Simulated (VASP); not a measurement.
# K (P-1) in VASP: single point with PBE

Aim: the single point of K with PBE.

Program: VASP 6.6.1. These are calculated values, not measurements. Logs are shortened: lines on timing, memory, paths and dates and some standing lists are left out, and cuts for length are marked.

## 1. The cell of the first run

The typed cell holds 9 atoms: a = 4.436 Å, b = 4.704 Å, c = 34.960 Å, α = 90.00°, β = 90.00°, γ = 118.13°.

## 2. Single point, PBE (uniaxial strain along a: -6.0 %)

Input file INCAR:

```
  PREC = Accurate
  ENCUT = 520
  EDIFF = 1E-7
  ISMEAR = 0
  SIGMA = 0.1
  LREAL = False
  LASPH = True
  NELM = 100
  ALGO = Fast
  ISIF = 2
  LWAVE = False
  LCHARG = False
  GGA = PE
  NBANDS = 50
```

Input file KPOINTS:

```
regular mesh
0
Gamma
  9 9 1
```

Input file POSCAR:

```
K
1.0
    4.4362681031      0.0000000000      0.0000000000
   -2.2181340516      4.1484571153      0.0000000000
    0.0000000000      0.0000000000     34.9602678020
K
9
Direct
    0.0000000000      0.0000000000      0.0000000000
    0.0106692221      0.0241285070      0.7778927224
    0.3226641112      0.6425381597      0.8887739443
    0.6666666667      0.3333333333      0.3333333333
    0.6773358888      0.3574618403      0.1112260557
   -0.0106692221     -0.0241285070      0.2221072776
    0.3333333333      0.6666666667      0.6666666667
    0.3440025554      0.6907951736      0.4445593890
    0.6559974446      0.3092048264      0.5554406110
```

Potentials or basis: VASP PAW PBE potentials, release 64 (K_sv).

Run with:

```
$ cat potpaw_PBE.64/K_sv/POTCAR > POTCAR
$ mpirun -np 1 vasp_std > vasp.out
```

OUTCAR:

```text
PREC = Accurate
   ENCUT = 520
   EDIFF = 1E-7
   ISMEAR = 0
   LREAL = False
   LASPH = True
   NELM = 100
   ISIF = 2
   GGA = PE

 ion  position               nearest neighbor table
   1  0.000  0.000  0.000-
   2  0.011  0.024  0.778-
   3  0.323  0.643  0.889-
   4  0.667  0.333  0.333-
   5  0.677  0.357  0.111-
   6  0.989  0.976  0.222-
   7  0.333  0.667  0.667-
   8  0.344  0.691  0.445-
   9  0.656  0.309  0.555-

  LATTYP: Found a base centered orthorhombic cell.
 ALAT       =     4.4362681031
 B/A-ratio  =     1.8702463507
 C/A-ratio  =     7.8805579351

  Lattice vectors:

 A1 = (   2.2181340516,  -4.1484571153,   0.0000000000)
 A2 = (   2.2181340515,   4.1484571153,   0.0000000000)
 A3 = (   0.0000000000,   0.0000000000,  34.9602678020)

Analysis of symmetry for initial positions (statically):
=====================================================================
 Subroutine PRICEL returns following result:

  LATTYP: Found a base centered monoclinic cell.
 ALAT       =     8.2969142310
 B/A-ratio  =     0.5346889191
 C/A-ratio  =     1.4435612245
 COS(beta)  =    -0.2309104228

  Lattice vectors:

 A1 = (   2.2181340516,  -4.1484571153,   0.0000000000)
 A2 = (  -2.2181340508,  -4.1484571157,  -0.0000000035)
 A3 = (  -0.0000000003,   2.7656380770, -11.6534225995)

   3 primitive cells build up your supercell.

 Routine SETGRP: Setting up the symmetry group for a
 base centered orthorhombic supercell.

 Subroutine GETGRP returns: Found  2 space group operations
 (whereof  2 operations were pure point group operations)
 out of a pool of  8 trial point group operations.

The static configuration has the point symmetry S_2 .

Analysis of symmetry for dynamics (positions and initial velocities):
=====================================================================
 Subroutine PRICEL returns following result:

  LATTYP: Found a base centered monoclinic cell.
 ALAT       =     8.2969142310
 B/A-ratio  =     0.5346889191
 C/A-ratio  =     1.4435612245
 COS(beta)  =    -0.2309104228

  Lattice vectors:

 A1 = (   2.2181340516,  -4.1484571153,   0.0000000000)
 A2 = (  -2.2181340508,  -4.1484571157,  -0.0000000035)
 A3 = (  -0.0000000003,   2.7656380770, -11.6534225995)

   3 primitive cells build up your supercell.

 Routine SETGRP: Setting up the symmetry group for a
 base centered orthorhombic supercell.

 Subroutine GETGRP returns: Found  2 space group operations
 (whereof  2 operations were pure point group operations)
 out of a pool of  8 trial point group operations.

The dynamic configuration has the point symmetry S_2 .

 Subroutine INISYM returns: Found  2 space group operations
 (whereof  2 operations are pure point group operations),
 and found     3 'primitive' translations

----------------------------------------------------------------------------------------

                                     Primitive cell

  volume of cell :     214.4657

  direct lattice vectors                    reciprocal lattice vectors
     2.218134052 -4.148457115  0.000000000     0.225414690 -0.120526737 -0.028603900
    -2.218134051 -4.148457116 -0.000000003    -0.225414690 -0.120526737 -0.028603900
    -0.000000000  2.765638077-11.653422600     0.000000000  0.000000000 -0.085811700

  length of vectors
     4.704233743  4.704233743 11.977103667     0.257209370  0.257209370  0.085811700

  position of ions in fractional coordinates (direct lattice)
     0.000000000  0.000000000  0.000000000
     0.208647993  0.211438056  0.666321833
     0.791352008  0.788561944  0.333678167

  ion indices of the primitive-cell ions
   primitive index   ion index
                 1           1
                 2           2
                 3           6

----------------------------------------------------------------------------------------

 KPOINTS: regular mesh

Automatic generation of k-mesh.
 Grid dimensions read from file:
 generate k-points for:    9    9    1

 Generating k-lattice:

  Cartesian coordinates                     Fractional coordinates (reciprocal lattice)
     0.025046077  0.013391860  0.000000000     0.111111111  0.000000000  0.000000000
     0.000000000  0.026783719  0.000000000     0.000000000  0.111111111  0.000000000
     0.000000000  0.000000000  0.028603900     0.000000000  0.000000000  1.000000000

  Length of vectors
     0.028401547  0.026783719  0.028603900

  Shift w.r.t. Gamma in fractional coordinates (k-lattice)
     0.000000000  0.000000000  0.000000000

 Subroutine IBZKPT returns following result:
 ===========================================

 Found     41 irreducible k-points:

 Following reciprocal coordinates:
            Coordinates               Weight
  0.000000  0.000000  0.000000      1.000000
  0.111111 -0.000000  0.000000      2.000000
  0.111111 -0.111111  0.000000      2.000000
  0.222222 -0.000000  0.000000      2.000000
  0.222222 -0.222222  0.000000      2.000000
  0.333333 -0.000000  0.000000      2.000000
[... 16 lines left out ...]
 -0.222222  0.111111  0.000000      2.000000
  0.000000  0.222222  0.000000      2.000000
 [... further k-points ...]
   k-points           NKPTS =     41   k-points in BZ     NKDIM =     41   number of bands    NBANDS=     50
   number of dos      NEDOS =    301   number of ions     NIONS =      9
   total plane-waves  NPLWV = 349920
   dimension x,y,z NGX =    36 NGY =   36 NGZ =  270
   dimension x,y,z NGXF=    72 NGYF=   72 NGZF=  540
   ions per type =               9
   NGX,Y,Z   is equivalent  to a cutoff of  13.49, 12.72, 12.84 a.u.
   NGXF,Y,Z  is equivalent  to a cutoff of  26.98, 25.44, 25.68 a.u.
 SYSTEM =  unknown system
   PREC   = accura    normal or accurate (medium, high low for compatibility)
   ISTART =      0    job   : 0-new  1-cont  2-samecut
   ICHARG =      2    charge: 1-file 2-atom 10-const
   ISPIN  =      1    spin polarized calculation?
   LNONCOLLINEAR =      F non collinear calculations
   LSORBIT =      F    spin-orbit coupling
   LASPH  =      T    aspherical Exc in radial PAW
   ENCUT  =  520.0 eV  38.22 Ry    6.18 a.u.   8.25  8.75 65.00*2*pi/ulx,y,z
   NELM   =    100;   NELMIN=  2; NELMDL= -5     # of ELM steps
   EDIFF  = 0.1E-06   stopping-criterion for ELM
   LREAL  =      F    real-space projection
   EDIFFG = 0.1E-05   stopping-criterion for IOM
   NSW    =      0    number of steps for IOM
   IBRION =     -1    ionic relax: 0-MD 1-quasi-New 2-CG
   NFREE  =      0    steps in history (QN), initial steepest desc. (CG)
   ISIF   =      2    stress and relaxation
   ISYM   =      2    0-nonsym 1-usesym 2-fastsym
   POTIM  = 0.5000    time-step for ionic-motion
   TEBEG  =    0.0;   TEEND  =   0.0 temperature during run
   PSTRESS=    0.0 pullay stress
   NELECT =      81.0000    total number of electrons
   NUPDOWN=      -1.0000    fix difference up-down
   EMIN   =  10.00;   EMAX   =-10.00  energy-range for DOS
   EFERMI =   0.00;   METHOD = LEGACY
   ISMEAR =     0;   SIGMA  =   0.10  broadening in eV -4-tet -1-fermi 0-gaus
   EFERMI_NEDOS =   21; number of points for ismear=-14 and -15
   IALGO  =     68    algorithm
   IMIX   =      4    mixing-type and parameters
     AMIX     =   0.40;   BMIX     =  1.00
     AMIX_MAG =   1.60;   BMIX_MAG =  1.00
  volume/ion in A,a.u.               =      71.49       482.43
  Fermi-wavevector in a.u.,A,eV,Ry     =   0.820497  1.550514  9.159642  0.673215
  Thomas-Fermi vector in A             =   1.931489
   LORBIT       =      0    0 simple, 1 ext, 2 COOP (PROOUT), +10 PAW based schemes
   GGA     = PE    functional components
   LHFCALC =     F    Hartree Fock is set to
   AEXX    =    0.0000 exact exchange contribution
   IVDW    =     0    specifies the selected vdW correction
   LEPSILON=     F    determine dielectric tensor
   LRPA    =     F    only Hartree local field effects (RPA)
 non-spin polarized calculation
 RMM-DIIS sequential band-by-band and
 Gauss-broadening in eV      SIGMA  =   0.10
  energy-cutoff  :      520.00
  volume of cell :      643.40
 maximum number of plane-waves:     17367
 NGX is ok and might be reduce to    36
   NGX = 17   NGY = 17   NGZ =131

 number of electron      81.0000007 magnetization

 Free energy of the ion-electron system (eV)
  ---------------------------------------------------
  ext. energy  EPLUGINS =         0.00000000
  ---------------------------------------------------
  free energy    TOTEN  =        -9.40360037 eV

  energy without entropy =       -9.36597257  energy(sigma->0) =       -9.38478647

 E-fermi :  -0.0520     XC(G=0):  -5.7192

 val. band max:       -0.0523739920   @ k =  -0.4444   0.3333   0.0000
 cond. band min:      -0.0517778175   @ k =   0.2222   0.4444   0.0000
 fundamental gap:      0.0005961744
 Fermi energy:        -0.0520089085

 k-point     1 :       0.0000    0.0000    0.0000
  band No.  band energies     occupation
      1     -32.1713      2.00000
      2     -32.1709      2.00000
      3     -32.1709      2.00000
      4     -32.1696      2.00000
      5     -32.1696      2.00000
      6     -32.1687      2.00000
[... 42 lines left out ...]
     49       1.8238      0.00000
     50       2.8144      0.00000

 k-point     2 :       0.1111   -0.0000    0.0000
  band No.  band energies     occupation
      1     -32.1707      2.00000
      2     -32.1704      2.00000
      3     -32.1704      2.00000
      4     -32.1691      2.00000
      5     -32.1691      2.00000
      6     -32.1683      2.00000
[... 42 lines left out ...]
     49       1.8983      0.00000
     50       2.8499      0.00000

 k-point     3 :       0.1111   -0.1111    0.0000
  band No.  band energies     occupation
      1     -32.1707      2.00000
      2     -32.1704      2.00000
      3     -32.1704      2.00000
      4     -32.1691      2.00000
      5     -32.1691      2.00000
      6     -32.1683      2.00000
[... 1102 lines left out ...]
     49       2.0460      0.00000
     50       2.9080      0.00000

 k-point    24 :       0.0000    0.2222    0.0000
  band No.  band energies     occupation
      1     -32.1699      2.00000
      2     -32.1697      2.00000
      3     -32.1696      2.00000
      4     -32.1685      2.00000
      5     -32.1684      2.00000
      6     -32.1679      2.00000
[... 42 lines left out ...]
     49       2.0222      0.00000
     50       2.4774      0.00000

 [... further k-points ...]

------------------------ aborting loop because EDIFF is reached ----------------------------------------

  FORCE on cell =-STRESS in cart. coord.  units (eV):
  Direction    XX          YY          ZZ          XY          YZ          ZX
  --------------------------------------------------------------------------------------
  -------------------------------------------------------------------------------------
  Total        1.4719289     -0.0754894      0.1022499      0.0083405      0.1135803      0.0005201
  in kB        3.6653738     -0.1879825      0.2546210      0.0207693      0.2828358      0.0012952
  external PRESSURE =       1.2440041 kB  Pullay stress =       0.0000000 kB

 VOLUME and BASIS-vectors are now :
 -----------------------------------------------------------------------------
  energy-cutoff  :      520.00
  volume of cell :      643.40
      direct lattice vectors                 reciprocal lattice vectors
     4.436268103  0.000000000  0.000000000     0.225414690  0.120526737  0.000000000
    -2.218134052  4.148457115  0.000000000     0.000000000  0.241053474  0.000000000
     0.000000000  0.000000000 34.960267802     0.000000000  0.000000000  0.028603900

 POSITION                                       TOTAL-FORCE (eV/Angst)
 -----------------------------------------------------------------------------------
      0.00000      0.00000      0.00000         0.000000      0.000000      0.000000
     -0.00619      0.10010     27.19534         0.000457      0.007072     -0.002215
      0.00619      2.66554     31.07178        -0.000457     -0.007072      0.002215
      2.21813      1.38282     11.65342         0.000000     -0.000000     -0.000000
      2.21195      1.48292      3.88849         0.000457      0.007072     -0.002215
      2.22432      4.04836      7.76493        -0.000457     -0.007072      0.002215
     -0.00000      2.76564     23.30685         0.000000      0.000000      0.000000
     -0.00619      2.86573     15.54192         0.000457      0.007072     -0.002215
      2.22432      1.28272     19.41835        -0.000457     -0.007072      0.002215
 -----------------------------------------------------------------------------------
    total drift:                                0.000000      0.000000      0.000000

  FREE ENERGIE OF THE ION-ELECTRON SYSTEM (eV)
  ---------------------------------------------------
  free  energy   TOTEN  =        -9.4036003726 eV

  energy  without entropy=       -9.3659725739  energy(sigma->0) =       -9.38478647
```

Run time: 41 min. Hardware: 1 thread of Intel Xeon Platinum 8488C (Sapphire Rapids), shared host; peak memory 1.3 GiB.

What came out:

```yaml
Free_energy: -9.4036 eV
Pressure: 0.1 GPa
Largest_force: 0.007 eV/Å
Band_gap_on_the_k_mesh: zero (an odd number of electrons rules out a gap without spin polarisation)
```

Forces on the atoms (eV/Å):
```
K    0.000  0.000  0.000
K    0.000  0.007 -0.002
K    0.000 -0.007  0.002
K    0.000  0.000  0.000
K    0.000  0.007 -0.002
K    0.000 -0.007  0.002
K    0.000  0.000  0.000
K    0.000  0.007 -0.002
K    0.000 -0.007  0.002
```

Levels at points of the mesh, in eV from the Fermi level:
```tsv
k point	band 37	band 38	band 39	band 40	band 41	band 42	band 43	band 44	band 45	band 46
(0.00, 0.00, 0.00)	-2.20	-2.06	-2.06	-1.64	-1.64	-0.99	-0.99	-0.15	-0.15	0.86
```

Caveat: the cell differs from its parent crystal (uniaxial strain along a: -6.0 %).
